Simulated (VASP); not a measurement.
Li: single point with LDA

The system is Li.

```
CELL_PARAMETERS angstrom
2.78371 0.00000 0.00000
-1.39185 2.41076 0.00000
0.00000 0.00000 8.82649
ATOMIC_POSITIONS crystal
Li 0.00000 0.00000 0.00000
Li 0.00000 0.00000 0.50000
Li 0.33333 0.66667 0.25000
Li 0.66667 0.33333 0.75000
```

This isn't the form of Li at room conditions, which is bcc.

```json
{
 "Program": "VASP 6.6.1",
 "Task": "single point",
 "Functional": "LDA",
 "Potentials or basis": "VASP PAW LDA potentials, release 64 (Li_sv)",
 "Cutoff": "520 eV",
 "k mesh": "10 × 10 × 6",
 "Occupations": "fermi-dirac, width 0.08 eV",
 "Spin": "no spin polarisation"
}
```

```yaml
Band_gap_on_the_k_mesh: zero (bands 6 and 7 overlap by 4.23 eV)
```

Levels at points of the mesh, in eV from the Fermi level:
```csv
k point,band 2,band 3,band 4,band 5,band 6,band 7,band 8,band 9,band 10,band 11
"(0.00, 0.00, 0.00)",-45.09,-45.09,-45.05,-3.79,-2.56,-2.56,0.05,4.47,10.48,10.49
"(0.50, 0.00, 0.00)",-45.05,-45.05,-45.04,-0.23,0.58,0.68,1.55,4.51,4.58,6.04
"(0.00, 0.00, 0.50)",-45.12,-45.06,-45.06,-3.48,-3.48,-1.08,-1.08,6.47,6.47,15.21
"(0.50, 0.00, 0.50)",-45.06,-45.04,-45.04,0.01,0.01,1.29,1.29,4.79,4.79,5.78
```

Wall time 24 s on 1 thread of Intel Xeon 8481C, with other jobs on the host, peak memory 0.17 GiB.
